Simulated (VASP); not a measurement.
Set up this calculation in VASP 6.6.1, as the native input.

```
Task                               : single point
Functional                         : HSE06
Potentials or basis                : VASP PAW PBE potentials, release 64 (Mn_pv, Cl)
Cutoff                             : 400 eV
k mesh                             : 2 × 2 × 2
Occupations                        : gaussian, width 0.014 eV
Spin                               : collinear spin, ferromagnetic start
Starting moments                   : [4.42, 0.0, 0.0] μB
Dipole correction                  : no
Grid for exact exchange (PRECFOCK) : Normal
Further INCAR settings             : ALGO = Normal; EDIFF = 1e-06; NBANDS = 24
Share of exact exchange            : 0.25
Screening parameter                : 0.2079 1/Å
```

Crystal: MnCl2.

```
CELL_PARAMETERS angstrom
3.52860 0.00000 0.00000
-1.76430 3.05586 0.00000
0.00000 -2.03724 5.87593
ATOMIC_POSITIONS crystal
Mn 0.00000 0.00000 0.00000
Cl 0.25510 0.51020 0.76530
Cl 0.74490 0.48980 0.23470
```

These files were run (other wordings do the same):

POSCAR

```
MnCl2
1.0
    3.5285961800      0.0000000000      0.0000000000
   -1.7642980900      3.0558578700      0.0000000000
    0.0000000000     -2.0372352500      5.8759289000
Mn Cl
1 2
Direct
    0.0000000000      0.0000000000      0.0000000000
    0.2551000000      0.5102000000      0.7653000000
    0.7449000000      0.4898000000      0.2347000000
```

INCAR.step1

```
SYSTEM = MnCl2
  PREC = Accurate
  ENCUT = 400
  EDIFF = 1E-5
  ISMEAR = 0
  SIGMA = 0.014
  LREAL = .FALSE.
  LASPH = .TRUE.
  NELM = 200
  ALGO = Normal
  ISIF = 2
  LWAVE = .TRUE.
  LCHARG = .FALSE.
  ISPIN = 2
  MAGMOM = 4.42 0 0
  LORBIT = 11
  LMAXMIX = 4
  GGA = PE
  NBANDS = 24
  GGA_COMPAT = .FALSE.
```

INCAR.step2

```
SYSTEM = MnCl2
  PREC = Accurate
  ENCUT = 400
  EDIFF = 1E-6
  ISMEAR = 0
  SIGMA = 0.014
  LREAL = .FALSE.
  LASPH = .TRUE.
  NELM = 200
  ALGO = Normal
  ISIF = 2
  LWAVE = .FALSE.
  LCHARG = .FALSE.
  ISPIN = 2
  MAGMOM = 4.42 0 0
  LORBIT = 11
  LMAXMIX = 4
  GGA = PE
  LHFCALC = .TRUE.
  HFSCREEN = 0.2079
  PRECFOCK = Normal
  ISTART = 1
  NBANDS = 24
  GGA_COMPAT = .FALSE.
```

KPOINTS

```
regular mesh
0
G
  2 2 2
  0 0 0
```

Potentials or basis: VASP PAW PBE potentials, release 64 (Mn_pv, Cl).

The run is started by

```console
$ cat potpaw_PBE.64/Mn_pv/POTCAR potpaw_PBE.64/Cl/POTCAR > POTCAR
$ cp INCAR.step1 INCAR
$ mpirun -np 1 vasp_std > vasp.out
$ cp INCAR.step2 INCAR
$ mpirun -np 1 vasp_std > vasp.out
```

It gave:

```json
{
  "Pressure": "9.5 GPa",
  "Largest force": "0.408 eV/Å",
  "Band gap on the k mesh": "4.04 eV (least direct gap 4.10 eV)",
  "Net moment": "5.00 μB per cell",
  "Site moments": "Mn +4.53; Cl +0.10 μB",
  "Valence electrons inside the program's atomic spheres": "Mn 11.32; Cl 5.21"
}
```

Caveat: the k points lie up to 1.04 Å⁻¹ apart; the PAW data sets were made with another functional, which shifts forces and pressure a little; this functional lacks dispersion, which binds layers or chains, so the pressure and a relaxed spacing across them are unreliable; a cell with one magnetic atom can't hold antiferromagnetic order, which such compounds often take.

Run time: 110 s on 1 thread of Intel(R) Xeon(R) Platinum 8259CL CPU @ 2.50GHz (Skylake/Cascade Lake) (shared host), peak memory 0.28 GiB.
